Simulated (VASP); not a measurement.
Set up this calculation in VASP 6.6.1, as the native input.

```
Task                   : single point
Functional             : PBEsol
Potentials or basis    : VASP PAW PBE potentials, release 64 (Al, Cu)
Cutoff                 : 600 eV
k mesh                 : 4 × 4 × 4
Occupations            : gaussian, width 0.05 eV
Spin                   : no spin polarisation
Dipole correction      : no
Further INCAR settings : ALGO = Normal; EDIFF = 1e-06; NBANDS = 18
```

The structure of Al3Cu lies in POSCAR:

```
Al3Cu
1.0
    3.8967137441     -0.0294807011     -0.0005989983
   -0.0294807011      3.9244673334     -0.0191879131
   -0.0005989983     -0.0191879131      3.9006571498
Al Cu
3 1
Direct
    0.9826600000      0.5063300000      0.4882500000
    0.4948000000      0.0026000000      0.4934700000
    0.4877900000      0.4844100000      0.9961200000
    0.0053300000      0.9805500000      0.0039900000
```

One way to write it, as run:

INCAR

```
ALGO     = Normal         # electronic algorithm
EDIFF    = 1E-6           # SCF threshold, eV
ENCUT    = 600            # plane-wave cutoff, eV
GGA      = PS             # functional
GGA_COMPAT= F            
ISIF     = 2              # what is computed and relaxed
ISMEAR   = 0              # smearing method
LASPH    = T              # aspherical terms in the spheres
LCHARG   = F              # write CHGCAR
LREAL    = F              # projectors in reciprocal space
LWAVE    = F              # write WAVECAR
NBANDS   = 18             # bands
NELM     = 120            # most SCF steps
PREC     = Accurate       # precision mode
SIGMA    = 0.05           # smearing width, eV
```

KPOINTS

```
k-points
0
Gamma
  4 4 4
```

Potentials or basis: VASP PAW PBE potentials, release 64 (Al, Cu).

Run with:

```bash
$ cat potpaw_PBE.64/Al/POTCAR potpaw_PBE.64/Cu/POTCAR > POTCAR
$ mpirun -np 1 vasp_std > vasp.out
```

It gave:

```json
{"Pressure": "-1.2 GPa", "Largest force": "0.305 eV/Å", "Band gap on the k mesh": "zero (bands 10 and 11 overlap by 3.30 eV)"}
```

Caveat: the k points lie up to 0.40 Å⁻¹ apart, too coarse for converged energies and pressures of a metal; the PAW data sets were made with another functional, which shifts forces and pressure a little.

Wall time 34 s on 1 thread of Intel Xeon 8481C, on a shared host, peak memory 0.2 GiB.
